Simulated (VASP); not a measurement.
# MnCu (R-3m) in VASP: further runs

Runs on MnCu. Level: PBE. Tasks: single point.

Program: VASP 6.6.1. These are calculated values, not measurements. Logs are shortened: lines on timing, memory, paths and dates and some standing lists are left out, and cuts for length are marked.

## 1. The cell of the first run

Symmetry: R-3m, No. 166, trigonal system. Conventional cell: a = 2.557 Å, b = 2.557 Å, c = 12.927 Å, α = 90.00°, β = 90.00°, γ = 120.00°. Mn (site symmetry -3m) has 6 Mn at 2.56 Å and 6 Cu at 2.61 Å within 3.4 Å. Cu (site symmetry -3m) has 6 Cu at 2.56 Å and 6 Mn at 2.61 Å within 3.4 Å.

## 2. Single point, PBE, collinear spin, ferromagnetic start

Contents of INCAR:

```
SYSTEM = MnCu
PREC = Accurate ; ENCUT = 600
EDIFF = 1E-6 ; ISMEAR = 0
SIGMA = 0.1 ; LREAL = .FALSE.
LASPH = .TRUE. ; NELM = 200
ALGO = Normal ; ISIF = 2
LWAVE = .FALSE. ; LCHARG = .FALSE.
ISPIN = 2 ; MAGMOM = 4.4 0.52
LORBIT = 11 ; NUPDOWN = 5.0
LMAXMIX = 4 ; GGA = PE
NBANDS = 23 ; GGA_COMPAT = .FALSE.
```

Contents of KPOINTS:

```
regular mesh
0
G
  18 18 18
  0 0 0
```

Contents of POSCAR:

```
MnCu
1.0
   -1.8852375576     -1.8852375576     -3.6930058167
   -1.8852375576     -3.6930058167     -1.8852375576
   -3.6930058167     -1.8852375576     -1.8852375576
Mn Cu
1 1
Direct
    0.0000000000      0.0000000000      0.0000000000
    0.5000000000      0.5000000000      0.5000000000
```

Potentials or basis: VASP PAW PBE potentials, release 64 (Mn_pv, Cu).

Command:

```sh
cat potpaw_PBE.64/Mn_pv/POTCAR potpaw_PBE.64/Cu/POTCAR > POTCAR
mpirun -np 1 vasp_std > vasp.out
```

OUTCAR:

```text
SYSTEM = MnCu
   PREC = Accurate
   ENCUT = 600
   EDIFF = 1E-6
   ISMEAR = 0
   LREAL = .FALSE.
   LASPH = .TRUE.
   NELM = 200
   ISIF = 2
   ISPIN = 2
   LORBIT = 11
   NUPDOWN = 5.0
   GGA = PE

 ion  position               nearest neighbor table
   1  0.000  0.000  0.000-   2 2.61   2 2.61   2 2.61   2 2.61   2 2.61   2 2.61
   2  0.500  0.500  0.500-   1 2.61   1 2.61   1 2.61   1 2.61   1 2.61   1 2.61

  LATTYP: Found a trigonal (rhomboedric) cell.
 ALAT       =     4.5548362495
 COS(alpha) =     0.8424784499

  Lattice vectors:

 A1 = (  -1.8852375576,  -1.8852375576,  -3.6930058167)
 A2 = (  -1.8852375576,  -3.6930058167,  -1.8852375576)
 A3 = (  -3.6930058167,  -1.8852375576,  -1.8852375576)

Analysis of symmetry for initial positions (statically):
=====================================================================
 Subroutine PRICEL returns:
 Original cell was already a primitive cell.

 Routine SETGRP: Setting up the symmetry group for a
 trigonal (rhombohedral) supercell.

 Subroutine GETGRP returns: Found 12 space group operations
 (whereof 12 operations were pure point group operations)
 out of a pool of 12 trial point group operations.

The static configuration has the point symmetry D_3d.

Analysis of symmetry for dynamics (positions and initial velocities):
=====================================================================
 Subroutine PRICEL returns:
 Original cell was already a primitive cell.

 Routine SETGRP: Setting up the symmetry group for a
 trigonal (rhombohedral) supercell.

 Subroutine GETGRP returns: Found 12 space group operations
 (whereof 12 operations were pure point group operations)
 out of a pool of 12 trial point group operations.

The dynamic configuration has the point symmetry D_3d.

Analysis of structural, dynamic, and magnetic symmetry:
=====================================================================
 Subroutine PRICEL returns:
 Original cell was already a primitive cell.

 Routine SETGRP: Setting up the symmetry group for a
 trigonal (rhombohedral) supercell.

 Subroutine GETGRP returns: Found 12 space group operations
 (whereof 12 operations were pure point group operations)
 out of a pool of 12 trial point group operations.

The overall configuration has the point symmetry D_3d.

 Subroutine INISYM returns: Found 12 space group operations
 (whereof 12 operations are pure point group operations),
 and found     1 'primitive' translations

----------------------------------------------------------------------------------------

                                     Primitive cell

  volume of cell :      24.3909

  direct lattice vectors                    reciprocal lattice vectors
    -1.885237558 -1.885237558 -3.693005817     0.139727503  0.139727503 -0.413440744
    -1.885237558 -3.693005817 -1.885237558     0.139727503 -0.413440744  0.139727503
    -3.693005817 -1.885237558 -1.885237558    -0.413440744  0.139727503  0.139727503

  length of vectors
     4.554836249  4.554836249  4.554836249     0.458236619  0.458236619  0.458236619

  position of ions in fractional coordinates (direct lattice)
     0.000000000  0.000000000  0.000000000
     0.500000000  0.500000000  0.500000000

  ion indices of the primitive-cell ions
   primitive index   ion index
                 1           1
                 2           2

----------------------------------------------------------------------------------------

 KPOINTS: regular mesh

Automatic generation of k-mesh.
 Grid dimensions read from file:
 generate k-points for:   18   18   18

 Generating k-lattice:

  Cartesian coordinates                     Fractional coordinates (reciprocal lattice)
     0.007762639  0.007762639 -0.022968930     0.055555556  0.000000000  0.000000000
     0.007762639 -0.022968930  0.007762639     0.000000000  0.055555556  0.000000000
    -0.022968930  0.007762639  0.007762639     0.000000000  0.000000000  0.055555556

  Length of vectors
     0.025457590  0.025457590  0.025457590

  Shift w.r.t. Gamma in fractional coordinates (k-lattice)
     0.000000000  0.000000000  0.000000000

 Subroutine IBZKPT returns following result:
 ===========================================

 Found    580 irreducible k-points:

 Following reciprocal coordinates:
            Coordinates               Weight
  0.000000  0.000000  0.000000      1.000000
  0.055556  0.000000  0.000000      6.000000
  0.111111  0.000000  0.000000      6.000000
  0.166667 -0.000000 -0.000000      6.000000
  0.222222 -0.000000 -0.000000      6.000000
  0.277778  0.000000  0.000000      6.000000
[... 16 lines left out ...]
 -0.277778  0.055556  0.000000     12.000000
 -0.222222  0.055556  0.000000     12.000000
 [... further k-points ...]
   k-points           NKPTS =    580   k-points in BZ     NKDIM =    580   number of bands    NBANDS=     23
   number of dos      NEDOS =    301   number of ions     NIONS =      2
   total plane-waves  NPLWV =  46656
   dimension x,y,z NGX =    36 NGY =   36 NGZ =   36
   dimension x,y,z NGXF=    72 NGYF=   72 NGZF=   72
   ions per type =               1   1
   NGX,Y,Z   is equivalent  to a cutoff of  13.14, 13.14, 13.14 a.u.
   NGXF,Y,Z  is equivalent  to a cutoff of  26.28, 26.28, 26.28 a.u.
 SYSTEM =  MnCu
   PREC   = accura    normal or accurate (medium, high low for compatibility)
   ISTART =      0    job   : 0-new  1-cont  2-samecut
   ICHARG =      2    charge: 1-file 2-atom 10-const
   ISPIN  =      2    spin polarized calculation?
   LNONCOLLINEAR =      F non collinear calculations
   LSORBIT =      F    spin-orbit coupling
   LASPH  =      T    aspherical Exc in radial PAW
   ENCUT  =  600.0 eV  44.10 Ry    6.64 a.u.   9.10  9.10  9.10*2*pi/ulx,y,z
   NELM   =    200;   NELMIN=  2; NELMDL= -5     # of ELM steps
   EDIFF  = 0.1E-05   stopping-criterion for ELM
   LREAL  =      F    real-space projection
   EDIFFG = 0.1E-04   stopping-criterion for IOM
   NSW    =      0    number of steps for IOM
   IBRION =     -1    ionic relax: 0-MD 1-quasi-New 2-CG
   NFREE  =      0    steps in history (QN), initial steepest desc. (CG)
   ISIF   =      2    stress and relaxation
   ISYM   =      2    0-nonsym 1-usesym 2-fastsym
   POTIM  = 0.5000    time-step for ionic-motion
   TEBEG  =    0.0;   TEEND  =   0.0 temperature during run
   PSTRESS=    0.0 pullay stress
   NELECT =      24.0000    total number of electrons
   NUPDOWN=       5.0000    fix difference up-down
   EMIN   =  10.00;   EMAX   =-10.00  energy-range for DOS
   EFERMI =   0.00;   METHOD = LEGACY
   ISMEAR =     0;   SIGMA  =   0.10  broadening in eV -4-tet -1-fermi 0-gaus
   EFERMI_NEDOS =   21; number of points for ismear=-14 and -15
   IALGO  =     38    algorithm
   IMIX   =      4    mixing-type and parameters
     AMIX     =   0.40;   BMIX     =  1.00
     AMIX_MAG =   1.60;   BMIX_MAG =  1.00
  volume/ion in A,a.u.               =      12.20        82.30
  Fermi-wavevector in a.u.,A,eV,Ry     =   1.628307  3.077054 36.074261  2.651383
  Thomas-Fermi vector in A             =   2.720959
   LORBIT       =     11    0 simple, 1 ext, 2 COOP (PROOUT), +10 PAW based schemes
   GGA     = PE    functional components
   LHFCALC =     F    Hartree Fock is set to
   AEXX    =    0.0000 exact exchange contribution
   IVDW    =     0    specifies the selected vdW correction
   LEPSILON=     F    determine dielectric tensor
   LRPA    =     F    only Hartree local field effects (RPA)
 spin polarized calculation
 Gauss-broadening in eV      SIGMA  =   0.10
  energy-cutoff  :      600.00
  volume of cell :       24.39
 maximum number of plane-waves:       826
   NGX = 19   NGY = 19   NGZ = 19

 number of electron      23.9999995 magnetization       5.0000012

 Free energy of the ion-electron system (eV)
  ---------------------------------------------------
  ext. energy  EPLUGINS =         0.00000000
  ---------------------------------------------------
  free energy    TOTEN  =       -10.91744807 eV

  energy without entropy =      -10.91095711  energy(sigma->0) =      -10.91420259

 E-fermi :   7.7944     XC(G=0): -12.8304

 val. band max:       10.7312516414   @ k =   0.3889   0.2222   0.0000
 cond. band min:       7.7974058193   @ k =  -0.1667  -0.2222   0.0556
 fundamental gap:     -2.9338458221
 Fermi energy:        10.7327696782

 spin component 1

 k-point     1 :       0.0000    0.0000    0.0000
  band No.  band energies     occupation
      1     -41.2344      1.00000
      2     -40.9975      1.00000
      3     -40.9975      1.00000
      4      -0.9000      1.00000
      5       2.9056      1.00000
      6       5.1167      1.00000
[... 15 lines left out ...]
     22      33.6622      0.00000
     23      33.6622      0.00000
[... 575 lines left out ...]
      1     -41.2137      1.00000
      2     -41.2035      1.00000
      3     -41.0530      1.00000
      4       1.1322      1.00000
      5       3.9707      1.00000
      6       4.3918      1.00000
[... 15 lines left out ...]
     22      30.2183      0.00000
     23      31.5533      0.00000

 [... further k-points ...]

 spin component 2

 k-point     1 :       0.0000    0.0000    0.0000
  band No.  band energies     occupation
      1     -37.0137      1.00000
      2     -36.7943      1.00000
      3     -36.7943      1.00000
      4       0.0780      1.00000
      5       4.1033      1.00000
      6       5.6340      1.00000
[... 15 lines left out ...]
     22      34.6632      0.00000
     23      34.6632      0.00000
[... 575 lines left out ...]
      1     -37.0352      1.00000
      2     -36.9780      1.00000
      3     -36.8553      1.00000
      4       2.1258      1.00000
      5       4.8502      1.00000
      6       5.2040      1.00000
[... 15 lines left out ...]
     22      31.6475      0.00000
     23      32.8654      0.00000

 [... further k-points ...]
[... 5 lines left out ...]
  --------------------------------------------------------------------------------------
  -------------------------------------------------------------------------------------
  Total        4.8462682      4.8462682      4.8462682     -1.0741299     -1.0741299     -1.0741299
  in kB      318.3399106    318.3399106    318.3399106    -70.5570533    -70.5570533    -70.5570533
  external PRESSURE =     318.3399106 kB  Pullay stress =       0.0000000 kB

 VOLUME and BASIS-vectors are now :
 -----------------------------------------------------------------------------
  energy-cutoff  :      600.00
  volume of cell :       24.39
      direct lattice vectors                 reciprocal lattice vectors
    -1.885237558 -1.885237558 -3.693005817     0.139727503  0.139727503 -0.413440744
    -1.885237558 -3.693005817 -1.885237558     0.139727503 -0.413440744  0.139727503
    -3.693005817 -1.885237558 -1.885237558    -0.413440744  0.139727503  0.139727503

 POSITION                                       TOTAL-FORCE (eV/Angst)
 -----------------------------------------------------------------------------------
      0.00000      0.00000      0.00000         0.000000     -0.000000      0.000000
     -3.73174     -3.73174     -3.73174        -0.000000      0.000000     -0.000000
 -----------------------------------------------------------------------------------
    total drift:                               -0.000000      0.000000     -0.000000

  FREE ENERGIE OF THE ION-ELECTRON SYSTEM (eV)
  ---------------------------------------------------
  free  energy   TOTEN  =       -10.9174480668 eV

  energy  without entropy=      -10.9109571128  energy(sigma->0) =      -10.91420259

 total charge

# of ion       s       p       d       tot
------------------------------------------
    1        0.387   6.330   4.986  11.703
    2        0.489   0.454   9.104  10.047
--------------------------------------------------
tot          0.876   6.784  14.090  21.750

 magnetization (x)

# of ion       s       p       d       tot
------------------------------------------
    1        0.036   0.155   3.903   4.093
    2        0.023   0.104   0.346   0.473
--------------------------------------------------
tot          0.058   0.259   4.249   4.566
```

It took 26 min on 1 thread of Intel Xeon 8259CL, shared host; peak memory 0.73 GiB.

What came out:

```yaml
Free_energy: -10.9174 eV
Pressure: 31.8 GPa
Net_moment: 5.00 μB per cell
Site_moments: Mn +4.09; Cu +0.47 μB
Valence_electrons_inside_the_program's_atomic_spheres: Mn 11.70; Cu 10.05
```

Caveat: the cell stands under pressure; the total moment is fixed, so each spin has its own Fermi level and the state may be an excited one.

## 3. Single point, PBE, collinear spin, ferromagnetic start

Contents of INCAR:

```
SYSTEM = MnCu
  PREC = Accurate
  ENCUT = 600
  EDIFF = 1E-6
  ISMEAR = 0
  SIGMA = 0.1
  LREAL = .FALSE.
  LASPH = .TRUE.
  NELM = 200
  ALGO = Normal
  ISIF = 2
  LWAVE = .FALSE.
  LCHARG = .FALSE.
  ISPIN = 2
  MAGMOM = 4 0
  LORBIT = 11
  LMAXMIX = 4
  GGA = PE
  NBANDS = 23
  GGA_COMPAT = .FALSE.
```

KPOINTS is that of step 2.

Contents of POSCAR:

```
MnCu
1.0
   -1.8852375568     -1.8852375568     -3.6930058161
   -1.8852375568     -3.6930058161     -1.8852375568
   -3.6930058161     -1.8852375568     -1.8852375568
Mn Cu
1 1
Direct
    0.0000000000      0.0000000000      0.0000000000
    0.5000000000      0.5000000000      0.5000000000
```

Potentials or basis: VASP PAW PBE potentials, release 64 (Mn_pv, Cu).

Command:

```sh
cat potpaw_PBE.64/Mn_pv/POTCAR potpaw_PBE.64/Cu/POTCAR > POTCAR
mpirun -np 1 vasp_std > vasp.out
```

OUTCAR:

```text
SYSTEM = MnCu
   PREC = Accurate
   ENCUT = 600
   EDIFF = 1E-6
   ISMEAR = 0
   LREAL = .FALSE.
   LASPH = .TRUE.
   NELM = 200
   ISIF = 2
   ISPIN = 2
   LORBIT = 11
   GGA = PE

 ion  position               nearest neighbor table
   1  0.000  0.000  0.000-   2 2.61   2 2.61   2 2.61   2 2.61   2 2.61   2 2.61
   2  0.500  0.500  0.500-   1 2.61   1 2.61   1 2.61   1 2.61   1 2.61   1 2.61

  LATTYP: Found a trigonal (rhomboedric) cell.
 ALAT       =     4.5548362483
 COS(alpha) =     0.8424784498

  Lattice vectors:

 A1 = (  -1.8852375568,  -1.8852375568,  -3.6930058161)
 A2 = (  -1.8852375568,  -3.6930058161,  -1.8852375568)
 A3 = (  -3.6930058161,  -1.8852375568,  -1.8852375568)

Analysis of symmetry for initial positions (statically):
=====================================================================
 Subroutine PRICEL returns:
 Original cell was already a primitive cell.

 Routine SETGRP: Setting up the symmetry group for a
 trigonal (rhombohedral) supercell.

 Subroutine GETGRP returns: Found 12 space group operations
 (whereof 12 operations were pure point group operations)
[... 816 lines left out ...]
  band No.  band energies     occupation
      1     -37.9829      1.00000
      2     -37.9829      1.00000
      3     -37.8726      1.00000
      4      -0.3978      1.00000
      5       3.6704      1.00000
      6       5.2337      1.00000
[... 613 lines left out ...]
     22      31.1378      0.00000
     23      32.3789      0.00000

 [... further k-points ...]
[... 5 lines left out ...]
  --------------------------------------------------------------------------------------
  -------------------------------------------------------------------------------------
  Total        0.0885479      0.0885479      0.0885479     -0.0022750     -0.0022750     -0.0022750
  in kB        5.8165024      5.8165024      5.8165024     -0.1494379     -0.1494379     -0.1494379
  external PRESSURE =       5.8165024 kB  Pullay stress =       0.0000000 kB

 VOLUME and BASIS-vectors are now :
 -----------------------------------------------------------------------------
  energy-cutoff  :      600.00
  volume of cell :       24.39
      direct lattice vectors                 reciprocal lattice vectors
    -1.885237557 -1.885237557 -3.693005816     0.139727503  0.139727503 -0.413440744
    -1.885237557 -3.693005816 -1.885237557     0.139727503 -0.413440744  0.139727503
    -3.693005816 -1.885237557 -1.885237557    -0.413440744  0.139727503  0.139727503

 POSITION                                       TOTAL-FORCE (eV/Angst)
 -----------------------------------------------------------------------------------
      0.00000      0.00000      0.00000         0.000000      0.000000     -0.000000
     -3.73174     -3.73174     -3.73174        -0.000000     -0.000000      0.000000
 -----------------------------------------------------------------------------------
    total drift:                               -0.000000      0.000000     -0.000000

  FREE ENERGIE OF THE ION-ELECTRON SYSTEM (eV)
  ---------------------------------------------------
  free  energy   TOTEN  =       -12.1817893491 eV

  energy  without entropy=      -12.1721696091  energy(sigma->0) =      -12.17697948

 total charge

# of ion       s       p       d       tot
------------------------------------------
    1        0.365   6.282   5.072  11.719
    2        0.466   0.423   9.134  10.024
--------------------------------------------------
tot          0.831   6.705  14.207  21.743

 magnetization (x)

# of ion       s       p       d       tot
------------------------------------------
    1        0.004   0.020   2.456   2.480
    2       -0.019  -0.025   0.132   0.088
--------------------------------------------------
tot         -0.015  -0.005   2.588   2.568
```

It took 34 min on 1 thread of Oxide Virtual Turin-like, shared host; peak memory 0.69 GiB.

What came out:

```yaml
Free_energy: -12.1818 eV
Pressure: 0.6 GPa
Net_moment: 2.62 μB per cell
Site_moments: Mn +2.48; Cu +0.09 μB
Valence_electrons_inside_the_program's_atomic_spheres: Mn 11.72; Cu 10.02
```

Levels at points of the mesh, in eV from the Fermi level:
Spin up:
```tsv
k point	band 11	band 12	band 13	band 14	band 15	band 16
(0.00, 0.00, 0.00)	-1.31	-1.31	-0.80	-0.14	-0.14	4.92
(0.50, 0.00, 0.00)	-1.69	-0.80	0.76	1.40	2.73	6.95
(0.50, 0.50, 0.00)	-0.41	-0.37	-0.09	0.77	2.11	5.26
(0.50, 0.50, 0.50)	-2.28	-1.49	-1.49	-0.32	-0.32	11.97
```
Spin down:
| k point | band 8 | band 9 | band 10 | band 11 | band 12 | band 13 | band 14 | band 15 |
| --- | --- | --- | --- | --- | --- | --- | --- | --- |
| (0.00, 0.00, 0.00) | -2.23 | -2.23 | -1.36 | -0.56 | 0.67 | 0.67 | 2.52 | 2.52 |
| (0.50, 0.00, 0.00) | -2.39 | -1.72 | -1.56 | -0.12 | 1.68 | 1.80 | 3.07 | 4.30 |
| (0.50, 0.50, 0.00) | -1.57 | -1.37 | -0.29 | -0.07 | 1.98 | 2.13 | 2.42 | 3.07 |
| (0.50, 0.50, 0.50) | -2.83 | -2.14 | -2.14 | -0.47 | 0.57 | 0.57 | 2.41 | 2.41 |
